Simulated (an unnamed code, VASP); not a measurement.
## One calculation of CaZn15S16, two programs

INCAR

```
SYSTEM = CaZn15S16
ALGO     = Normal         ! electronic algorithm
EDIFF    = 1E-8           ! SCF threshold, eV
ENCUT    = 520            ! plane-wave cutoff, eV
GGA      = PE             ! functional
ISIF     = 2              ! what is computed and relaxed
ISMEAR   = -1             ! smearing method
KPAR     = 4            
LASPH    = .True.         ! aspherical terms in the spheres
LCHARG   = .False.        ! write CHGCAR
LEFG     = .True.       
LREAL    = Auto         
LWAVE    = .False.        ! write WAVECAR
NBANDS   = 165            ! bands
NELM     = 60             ! most SCF steps
PREC     = Accurate       ! precision mode
SIGMA    = 0.01           ! smearing width, eV
```

Contents of KPOINTS:

```
k-points
0
Gamma
  3 3 2
  0 0 0
```

Contents of POSCAR:

```
CaZn15S16
1.0
    7.6454000000      0.0000000000      0.0000000000
   -3.8227000000      6.6211106220      0.0000000000
    0.0000000000      0.0000000000     12.5200000000
Zn Ca S
15 1 16
Direct
    0.0000000000      0.0000000000      0.0000000000
    0.0000000000      0.5000000000      0.0000000000
    0.5000000000      0.0000000000      0.0000000000
    0.5000000000      0.5000000000      0.0000000000
    0.0000000000      0.0000000000      0.5000000000
    0.0000000000      0.5000000000      0.5000000000
    0.5000000000      0.0000000000      0.5000000000
    0.5000000000      0.5000000000      0.5000000000
    0.1666666666      0.8333333334      0.2500000000
    0.6666666666      0.3333333334      0.2500000000
    0.6666666666      0.8333333334      0.2500000000
    0.3333333334      0.1666666666      0.7500000000
    0.3333333334      0.6666666666      0.7500000000
    0.8333333334      0.1666666666      0.7500000000
    0.8333333334      0.6666666666      0.7500000000
    0.1666666666      0.3333333334      0.2500000000
    0.0000000000      0.0000000000      0.1875000000
    0.0000000000      0.5000000000      0.1875000000
    0.5000000000      0.0000000000      0.1875000000
    0.5000000000      0.5000000000      0.1875000000
    0.0000000000      0.0000000000      0.6875000000
    0.0000000000      0.5000000000      0.6875000000
    0.5000000000      0.0000000000      0.6875000000
    0.5000000000      0.5000000000      0.6875000000
    0.1666666666      0.3333333334      0.4375000000
    0.1666666666      0.8333333334      0.4375000000
    0.6666666666      0.3333333334      0.4375000000
    0.6666666666      0.8333333334      0.4375000000
    0.3333333334      0.1666666666      0.9375000000
    0.3333333334      0.6666666666      0.9375000000
    0.8333333334      0.1666666666      0.9375000000
    0.8333333334      0.6666666666      0.9375000000
```

Input for the unnamed code:

```yaml
crystal:
  lattice:
    - [7.6454, 0.0, 0.0]
    - [-3.8227, 6.621110622, 0.0]
    - [0.0, 0.0, 12.52]
  atoms:
    - { symbol: Zn, position: [0.0, 0.0, 0.0] }
    - { symbol: Zn, position: [0.0, 0.5, 0.0] }
    - { symbol: Zn, position: [0.5, 0.0, 0.0] }
    - { symbol: Zn, position: [0.5, 0.5, 0.0] }
    - { symbol: Zn, position: [0.0, 0.0, 0.5] }
    - { symbol: Zn, position: [0.0, 0.5, 0.5] }
    - { symbol: Zn, position: [0.5, 0.0, 0.5] }
    - { symbol: Zn, position: [0.5, 0.5, 0.5] }
    - { symbol: Ca, position: [0.1666666666, 0.3333333334, 0.25] }
    - { symbol: Zn, position: [0.1666666666, 0.8333333334, 0.25] }
    - { symbol: Zn, position: [0.6666666666, 0.3333333334, 0.25] }
    - { symbol: Zn, position: [0.6666666666, 0.8333333334, 0.25] }
    - { symbol: Zn, position: [0.3333333334, 0.1666666666, 0.75] }
    - { symbol: Zn, position: [0.3333333334, 0.6666666666, 0.75] }
    - { symbol: Zn, position: [0.8333333334, 0.1666666666, 0.75] }
    - { symbol: Zn, position: [0.8333333334, 0.6666666666, 0.75] }
    - { symbol: S, position: [0.0, 0.0, 0.1875] }
    - { symbol: S, position: [0.0, 0.5, 0.1875] }
    - { symbol: S, position: [0.5, 0.0, 0.1875] }
    - { symbol: S, position: [0.5, 0.5, 0.1875] }
    - { symbol: S, position: [0.0, 0.0, 0.6875] }
    - { symbol: S, position: [0.0, 0.5, 0.6875] }
    - { symbol: S, position: [0.5, 0.0, 0.6875] }
    - { symbol: S, position: [0.5, 0.5, 0.6875] }
    - { symbol: S, position: [0.1666666666, 0.3333333334, 0.4375] }
    - { symbol: S, position: [0.1666666666, 0.8333333334, 0.4375] }
    - { symbol: S, position: [0.6666666666, 0.3333333334, 0.4375] }
    - { symbol: S, position: [0.6666666666, 0.8333333334, 0.4375] }
    - { symbol: S, position: [0.3333333334, 0.1666666666, 0.9375] }
    - { symbol: S, position: [0.3333333334, 0.6666666666, 0.9375] }
    - { symbol: S, position: [0.8333333334, 0.1666666666, 0.9375] }
    - { symbol: S, position: [0.8333333334, 0.6666666666, 0.9375] }
kpoints:
  mp_grid: { grid: [3, 3, 2] }
scf:
  occupations: { method: fermi_dirac, width: 0.01 }
hamiltonian:
  xc: pbe
  pseudopotentials: { kind: paw }
output:
  forces: true
  stress: true
  populations: true
  efg:
    quadrupole_moments_barn: { Zn: 0.122, Ca: -0.0408, S: -0.0694 }
    contact_densities: true
```

Alike in both runs: task electric field gradients; functional PBE; k mesh 3 × 3 × 2; occupations fermi-dirac, width 0.01 eV; no spin polarisation.

```csv
,VASP,unnamed code
version,VASP 6.6.1,unnamed code
potentials or method,"VASP PAW PBE potentials, release 64 (Zn, Ca_sv, S)","plane-wave PAW, scalar-relativistic"
plane-wave cutoff (eV),520,420
valence electrons in the cell,286,286
```

|  | VASP | unnamed code | unnamed code less VASP |
| --- | --- | --- | --- |
| gap on the k mesh at the Fermi level (eV) | 2.27 | 2.27 | -0.005 |
| pressure (GPa) | 4.3 | 4.1 | -0.16 |
| rms of the force components (eV/Å) | 0.655 | 0.649 | -0.0058 |

Run times:

|  | unnamed code | VASP |
| --- | --- | --- |
| wall time | 131 s | not given |
| run on | 1 thread | 4 cores (one MPI rank each) |
| processor | Arm Neoverse V1 | Intel Xeon Platinum 8259CL (Skylake/Cascade Lake) |
| launch command | `dft run input.yaml --threads 1 --pin off --max-ram 3072MiB --backend cpu --events-out ev --progress --plain --runs-dir out` | `mpirun -np 4 vasp_std > vasp.out` |

Each time is that of a single run on a shared host, so it is rough. A time includes anything else that the run computed. The unnamed code was a development build.
